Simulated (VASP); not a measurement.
# Pb3S (Pmc2_1) in VASP: single point with PBE

Aim: the single point of Pb3S with PBE.

Everything below comes from runs of VASP 6.6.1. Logs are shortened: lines on timing, memory, paths and dates and some standing lists are left out, and cuts for length are marked.

### 1 The cell of the first run

The structure is orthorhombic, space group Pmc2_1 (No. 26). Conventional cell: a = 5.394 Å, b = 3.921 Å, c = 11.191 Å, α = 90.00°, β = 90.00°, γ = 90.00°. Pb (site symmetry m) has 10 Pb at 3.32 to 3.92 Å and 4 S at 3.98 to 4.03 Å within 4.4 Å. Pb (site symmetry m) has 2 S at 2.88 Å and 4 Pb at 3.39 to 3.46 Å within 3.8 Å. Pb (site symmetry m) has 2 S at 2.84 to 3.10 Å and 4 Pb at 3.32 to 3.35 Å within 3.7 Å. S (site symmetry m) has 4 Pb at 2.84 to 3.10 Å within 3.7 Å.

### 2 Single point, PBE

INCAR

```
SYSTEM = Pb3S
PREC     = Accurate       ! precision mode
ENCUT    = 520            ! plane-wave cutoff, eV
EDIFF    = 1E-6           ! SCF threshold, eV
ISMEAR   = 0              ! smearing method
SIGMA    = 0.1            ! smearing width, eV
LREAL    = .False.        ! projectors in reciprocal space
LASPH    = .True.         ! aspherical terms in the spheres
NELM     = 100            ! most SCF steps
ALGO     = Normal         ! electronic algorithm
ISIF     = 2              ! what is computed and relaxed
LWAVE    = .False.        ! write WAVECAR
LCHARG   = .False.        ! write CHGCAR
GGA      = PE             ! functional
NBANDS   = 58             ! bands
```

KPOINTS

```
Automatic mesh
0
Gamma
  4 4 2
  0 0 0
```

POSCAR

```
Pb3S
1.0
    5.3935084194      0.0000000000      0.0000000000
    0.0000000000      3.9206406175      0.0000000000
    0.0000000000      0.0000000000     11.1911597714
Pb S
6 2
Direct
    0.0000000000      0.9896527092      0.2505774758
    0.0000000000      0.0103472908      0.7505774758
    0.0000000000      0.4953464344      0.4998564508
    0.0000000000      0.5046535656      0.9998564508
    0.5000000000      0.4813936549      0.2446072253
    0.5000000000      0.5186063451      0.7446072253
    0.5000000000      0.2472977627      0.0047695198
    0.5000000000      0.7527022373      0.5047695198
```

Potentials or basis: VASP PAW PBE potentials, release 64 (Pb_d, S).

Started as:

```sh
$ cat potpaw_PBE.64/Pb_d/POTCAR potpaw_PBE.64/S/POTCAR > POTCAR
$ mpirun -np 1 vasp_std > vasp.out
```

OUTCAR:

```text
SYSTEM = Pb3S
   PREC = Accurate
   ENCUT = 520
   EDIFF = 1E-6
   ISMEAR = 0
   LREAL = .False.
   LASPH = .True.
   NELM = 100
   ISIF = 2
   GGA = PE

 ion  position               nearest neighbor table
   1  0.000  0.990  0.251-   5 3.32   5 3.32   5 3.35   5 3.35   4 3.39   3 3.40   3 3.42   4 3.46

   2  0.000  0.010  0.751-   6 3.32   6 3.32   6 3.35   6 3.35   3 3.39   4 3.40   4 3.42   3 3.46

   3  0.000  0.495  0.500-   8 2.88   8 2.88   2 3.39   1 3.40   1 3.42   2 3.46   6 3.84   6 3.84
                             5 3.93   5 3.93
   4  0.000  0.505  1.000-   7 2.88   7 2.88   1 3.39   2 3.40   2 3.42   1 3.46   5 3.84   5 3.84
                             6 3.93   6 3.93
   5  0.500  0.481  0.245-   7 2.84   8 3.10   1 3.32   1 3.32   1 3.35   1 3.35   4 3.84   4 3.84
                             3 3.93   3 3.93
   6  0.500  0.519  0.745-   8 2.84   7 3.10   2 3.32   2 3.32   2 3.35   2 3.35   3 3.84   3 3.84
                             4 3.93   4 3.93
   7  0.500  0.247  0.005-   5 2.84   4 2.88   4 2.88   6 3.10
   8  0.500  0.753  0.505-   6 2.84   3 2.88   3 2.88   5 3.10

  LATTYP: Found a simple orthorhombic cell.
 ALAT       =     3.9206406175
 B/A-ratio  =     1.3756701890
 C/A-ratio  =     2.8544212192

  Lattice vectors:

 A1 = (   0.0000000000,  -3.9206406175,   0.0000000000)
 A2 = (   5.3935084194,   0.0000000000,   0.0000000000)
 A3 = (   0.0000000000,   0.0000000000,  11.1911597714)

Analysis of symmetry for initial positions (statically):
=====================================================================
 Subroutine PRICEL returns:
 Original cell was already a primitive cell.

 Routine SETGRP: Setting up the symmetry group for a
 simple orthorhombic supercell.

 Subroutine GETGRP returns: Found  4 space group operations
 (whereof  2 operations were pure point group operations)
 out of a pool of  8 trial point group operations.

The static configuration has the point symmetry C_1h.
 The point group associated with its full space group is C_2v.

Analysis of symmetry for dynamics (positions and initial velocities):
=====================================================================
 Subroutine PRICEL returns:
 Original cell was already a primitive cell.

 Routine SETGRP: Setting up the symmetry group for a
 simple orthorhombic supercell.

 Subroutine GETGRP returns: Found  4 space group operations
 (whereof  2 operations were pure point group operations)
 out of a pool of  8 trial point group operations.

The dynamic configuration has the point symmetry C_1h.
 The point group associated with its full space group is C_2v.

 Subroutine INISYM returns: Found  4 space group operations
 (whereof  2 operations are pure point group operations),
 and found     1 'primitive' translations

----------------------------------------------------------------------------------------

                                     Primitive cell

  volume of cell :     236.6484

  direct lattice vectors                    reciprocal lattice vectors
     5.393508419  0.000000000  0.000000000     0.185408072  0.000000000  0.000000000
     0.000000000  3.920640618  0.000000000     0.000000000  0.255060358  0.000000000
     0.000000000  0.000000000 11.191159771     0.000000000  0.000000000  0.089356244

  length of vectors
     5.393508419  3.920640618 11.191159771     0.185408072  0.255060358  0.089356244

  position of ions in fractional coordinates (direct lattice)
     0.000000000  0.989652709  0.250577476
     0.000000000  0.010347291  0.750577476
     0.000000000  0.495346434  0.499856451
     0.000000000  0.504653566  0.999856451
     0.500000000  0.481393655  0.244607225
     0.500000000  0.518606345  0.744607225
     0.500000000  0.247297763  0.004769520
     0.500000000  0.752702237  0.504769520

  ion indices of the primitive-cell ions
   primitive index   ion index
                 1           1
                 2           2
                 3           3
                 4           4
                 5           5
                 6           6
                 7           7
                 8           8

----------------------------------------------------------------------------------------

 KPOINTS: Automatic mesh

Automatic generation of k-mesh.
 Grid dimensions read from file:
 generate k-points for:    4    4    2

 Generating k-lattice:

  Cartesian coordinates                     Fractional coordinates (reciprocal lattice)
     0.046352018  0.000000000  0.000000000     0.250000000  0.000000000  0.000000000
     0.000000000  0.063765090  0.000000000     0.000000000  0.250000000  0.000000000
     0.000000000  0.000000000  0.044678122     0.000000000  0.000000000  0.500000000

  Length of vectors
     0.046352018  0.063765090  0.044678122

  Shift w.r.t. Gamma in fractional coordinates (k-lattice)
     0.000000000  0.000000000  0.000000000

 Subroutine IBZKPT returns following result:
 ===========================================

 Found     18 irreducible k-points:

 Following reciprocal coordinates:
            Coordinates               Weight
  0.000000  0.000000  0.000000      1.000000
  0.250000  0.000000  0.000000      2.000000
  0.500000  0.000000  0.000000      1.000000
  0.000000  0.250000  0.000000      2.000000
  0.250000  0.250000  0.000000      4.000000
  0.500000  0.250000  0.000000      2.000000
[... 10 lines left out ...]
  0.250000  0.500000  0.500000      2.000000
  0.500000  0.500000  0.500000      1.000000
   k-points           NKPTS =     18   k-points in BZ     NKDIM =     18   number of bands    NBANDS=     58
   number of dos      NEDOS =    301   number of ions     NIONS =      8
   total plane-waves  NPLWV = 100800
   dimension x,y,z NGX =    40 NGY =   30 NGZ =   84
   dimension x,y,z NGXF=    80 NGYF=   60 NGZF=  168
   ions per type =               6   2
   NGX,Y,Z   is equivalent  to a cutoff of  12.33, 12.72, 12.48 a.u.
   NGXF,Y,Z  is equivalent  to a cutoff of  24.66, 25.44, 24.96 a.u.
 SYSTEM =  Pb3S
   PREC   = accura    normal or accurate (medium, high low for compatibility)
   ISTART =      0    job   : 0-new  1-cont  2-samecut
   ICHARG =      2    charge: 1-file 2-atom 10-const
   ISPIN  =      1    spin polarized calculation?
   LNONCOLLINEAR =      F non collinear calculations
   LSORBIT =      F    spin-orbit coupling
   LASPH  =      T    aspherical Exc in radial PAW
   ENCUT  =  520.0 eV  38.22 Ry    6.18 a.u.  10.03  7.29 20.81*2*pi/ulx,y,z
   NELM   =    100;   NELMIN=  2; NELMDL= -5     # of ELM steps
   EDIFF  = 0.1E-05   stopping-criterion for ELM
   LREAL  =      F    real-space projection
   EDIFFG = 0.1E-04   stopping-criterion for IOM
   NSW    =      0    number of steps for IOM
   IBRION =     -1    ionic relax: 0-MD 1-quasi-New 2-CG
   NFREE  =      0    steps in history (QN), initial steepest desc. (CG)
   ISIF   =      2    stress and relaxation
   ISYM   =      2    0-nonsym 1-usesym 2-fastsym
   POTIM  = 0.5000    time-step for ionic-motion
   TEBEG  =    0.0;   TEEND  =   0.0 temperature during run
   PSTRESS=    0.0 pullay stress
   NELECT =      96.0000    total number of electrons
   NUPDOWN=      -1.0000    fix difference up-down
   EMIN   =  10.00;   EMAX   =-10.00  energy-range for DOS
   EFERMI =   0.00;   METHOD = LEGACY
   ISMEAR =     0;   SIGMA  =   0.10  broadening in eV -4-tet -1-fermi 0-gaus
   EFERMI_NEDOS =   21; number of points for ismear=-14 and -15
   IALGO  =     38    algorithm
   IMIX   =      4    mixing-type and parameters
     AMIX     =   0.40;   BMIX     =  1.00
     AMIX_MAG =   1.60;   BMIX_MAG =  1.00
  volume/ion in A,a.u.               =      29.58       199.62
  Fermi-wavevector in a.u.,A,eV,Ry     =   1.211892  2.290145 19.982649  1.468683
  Thomas-Fermi vector in A             =   2.347394
   LORBIT       =      0    0 simple, 1 ext, 2 COOP (PROOUT), +10 PAW based schemes
   GGA     = PE    functional components
   LHFCALC =     F    Hartree Fock is set to
   AEXX    =    0.0000 exact exchange contribution
   IVDW    =     0    specifies the selected vdW correction
   LEPSILON=     F    determine dielectric tensor
   LRPA    =     F    only Hartree local field effects (RPA)
 non-spin polarized calculation
 Gauss-broadening in eV      SIGMA  =   0.10
  energy-cutoff  :      520.00
  volume of cell :      236.65
 maximum number of plane-waves:      6404
   NGX = 21   NGY = 15   NGZ = 41

 number of electron      96.0000033 magnetization

 Free energy of the ion-electron system (eV)
  ---------------------------------------------------
  ext. energy  EPLUGINS =         0.00000000
  ---------------------------------------------------
  free energy    TOTEN  =       -30.06264583 eV

  energy without entropy =      -30.05466954  energy(sigma->0) =      -30.05865769

 E-fermi :   5.9306     XC(G=0):  -9.7296

 val. band max:        5.8996438502   @ k =   0.0000   0.2500   0.0000
 cond. band min:       5.9752106067   @ k =   0.0000   0.0000   0.5000
 fundamental gap:      0.0755667566
 Fermi energy:         5.9306480725

 k-point     1 :       0.0000    0.0000    0.0000
  band No.  band energies     occupation
      1     -11.2011      2.00000
      2     -11.1978      2.00000
      3     -11.1897      2.00000
      4     -11.1710      2.00000
      5     -11.1146      2.00000
      6     -11.1055      2.00000
[... 50 lines left out ...]
     57      10.8171      0.00000
     58      11.0995      0.00000

 k-point     2 :       0.2500    0.0000    0.0000
  band No.  band energies     occupation
      1     -11.1878      2.00000
      2     -11.1485      2.00000
      3     -11.1337      2.00000
      4     -11.1300      2.00000
      5     -11.0983      2.00000
      6     -11.0741      2.00000
[... 50 lines left out ...]
     57      10.3928      0.00000
     58      10.7122      0.00000
[... 913 lines left out ...]
     57       9.2016      0.00000
     58       9.2017      0.00000

 k-point    18 :       0.5000    0.5000    0.5000
  band No.  band energies     occupation
      1     -11.1974      2.00000
      2     -11.1974      2.00000
      3     -11.1782      2.00000
      4     -11.1782      2.00000
      5     -11.1367      2.00000
      6     -11.1367      2.00000
[... 50 lines left out ...]
     57       9.5474      0.00000
     58       9.5474      0.00000

------------------------ aborting loop because EDIFF is reached ----------------------------------------

  FORCE on cell =-STRESS in cart. coord.  units (eV):
  Direction    XX          YY          ZZ          XY          YZ          ZX
  --------------------------------------------------------------------------------------
  -------------------------------------------------------------------------------------
  Total        0.1325587     -0.0132988      1.1998784      0.0000000      0.0000000      0.0000000
  in kB        0.8974605     -0.0900365      8.1235210      0.0000000      0.0000000      0.0000000
  external PRESSURE =       2.9769817 kB  Pullay stress =       0.0000000 kB

 VOLUME and BASIS-vectors are now :
 -----------------------------------------------------------------------------
  energy-cutoff  :      520.00
  volume of cell :      236.65
      direct lattice vectors                 reciprocal lattice vectors
     5.393508419  0.000000000  0.000000000     0.185408072  0.000000000  0.000000000
     0.000000000  3.920640618  0.000000000     0.000000000  0.255060358  0.000000000
     0.000000000  0.000000000 11.191159771     0.000000000  0.000000000  0.089356244

 POSITION                                       TOTAL-FORCE (eV/Angst)
 -----------------------------------------------------------------------------------
      0.00000      3.88007      2.80425         0.000000      0.006012      0.000795
      0.00000      0.04057      8.39983         0.000000     -0.006012      0.000795
      0.00000      1.94208      5.59397         0.000000     -0.010594      0.000148
      0.00000      1.97857     11.18955         0.000000      0.010594      0.000148
      2.69675      1.88737      2.73744         0.000000     -0.003903      0.005814
      2.69675      2.03327      8.33302         0.000000      0.003903      0.005814
      2.69675      0.96957      0.05338         0.000000     -0.009692     -0.006758
      2.69675      2.95107      5.64896         0.000000      0.009692     -0.006758
 -----------------------------------------------------------------------------------
    total drift:                               -0.000000      0.000000      0.000295

  FREE ENERGIE OF THE ION-ELECTRON SYSTEM (eV)
  ---------------------------------------------------
  free  energy   TOTEN  =       -30.0626458337 eV

  energy  without entropy=      -30.0546695369  energy(sigma->0) =      -30.05865769
```

Wall time 3.4 min (1 thread of AMD EPYC 7R43 (Zen 3), shared host); peak memory 0.37 GiB.

What came out:

```
Free energy            : -30.0626 eV
Pressure               : 0.3 GPa
Largest force          : 0.012 eV/Å
Band gap on the k mesh : zero (band 48 reaches 7.26 eV, above the bottom of band 49 at 4.99 eV)
```

Forces on the atoms (eV/Å):
```
Pb   0.000  0.006  0.001
Pb   0.000 -0.006  0.001
Pb   0.000 -0.011  0.000
Pb   0.000  0.011  0.000
Pb   0.000 -0.004  0.006
Pb   0.000  0.004  0.006
S    0.000 -0.010 -0.007
S    0.000  0.010 -0.007
```

Stress tensor (GPa, compression positive):
```
 0.09  0.00  0.00
 0.00 -0.01  0.00
 0.00  0.00  0.81
```

Caveat: the k points lie up to 0.40 Å⁻¹ apart; spin-orbit coupling is left out, which moves the levels of the heavy elements.
